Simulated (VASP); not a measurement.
A run of VASP 6.6.1 is set up as follows.

The input POSCAR:

```
TiAl
1.0
    2.8672622327      0.0000000000      0.0000000000
   -1.4336311163      2.4831219328      0.0000000000
    0.0000000000      0.0000000000      4.6780830000
Ti Al
1 1
Direct
   -0.1100248349     -0.0805437693      0.0000000000
    0.3333333333      0.6666666667      0.5000000000
```

The input INCAR.step1:

```
SYSTEM = TiAl
PREC     = Accurate       ! precision mode
ENCUT    = 520            ! plane-wave cutoff, eV
ISMEAR   = 0              ! smearing method
SIGMA    = 0.15           ! smearing width, eV
LREAL    = .FALSE.        ! projectors in reciprocal space
LASPH    = .TRUE.         ! aspherical terms in the spheres
NELM     = 80             ! most SCF steps
NBANDS   = 14             ! bands
GGA      = PE             ! functional
ALGO     = Normal         ! electronic algorithm
EDIFF    = 1E-4           ! SCF threshold, eV
LWAVE    = .TRUE.         ! write WAVECAR
LCHARG   = .FALSE.        ! write CHGCAR
```

Contents of INCAR.step2:

```
SYSTEM = TiAl
PREC     = Accurate       ! precision mode
ENCUT    = 520            ! plane-wave cutoff, eV
EDIFF    = 1E-7           ! SCF threshold, eV
ISMEAR   = 0              ! smearing method
SIGMA    = 0.15           ! smearing width, eV
LREAL    = .FALSE.        ! projectors in reciprocal space
LASPH    = .TRUE.         ! aspherical terms in the spheres
NELM     = 80             ! most SCF steps
ALGO     = Normal         ! electronic algorithm
ISIF     = 2              ! what is computed and relaxed
LWAVE    = .FALSE.        ! write WAVECAR
LCHARG   = .FALSE.        ! write CHGCAR
METAGGA  = R2SCAN         ! meta-GGA
LMIXTAU  = .TRUE.       
NBANDS   = 14             ! bands
ISTART   = 1
```

KPOINTS

```
Automatic mesh
0
G
  18 18 10
  0 0 0
```

Potentials or basis: VASP PAW PBE potentials, release 64 (Ti_sv, Al).

Launch:

```console
$ cat potpaw_PBE.64/Ti_sv/POTCAR potpaw_PBE.64/Al/POTCAR > POTCAR
$ cp INCAR.step1 INCAR
$ mpirun -np 1 vasp_std > vasp.out
$ cp INCAR.step2 INCAR
$ mpirun -np 1 vasp_std > vasp.out
```

**Question.** Estimate the band gap on the k mesh.

**Answer.** Zero (an odd number of electrons rules out a gap without spin polarisation).

**Question.** Predict the largest force.

**Answer.** 0.727 eV/Å.

**Question.** Estimate the pressure.

**Answer.** -0.2 GPa.

Forces in eV/Å, atoms in the order of the input:
```
Ti   0.607  0.401  0.000
Al  -0.607 -0.401  0.000
```

Caveat: the cell differs from its parent crystal (atom 1 (Ti) moved by (-0.200, -0.200) A along x and y); the stress differs along the axes, from -4 to 3 GPa; the PAW data sets were made with another functional, which shifts forces and pressure a little.

Run time: the r2SCAN single point behind this (2 atoms in its input) took 22 min (wall time) on one MPI rank of Intel Xeon 6975P-C (Granite Rapids). The host was shared with other jobs, which can slow a run.
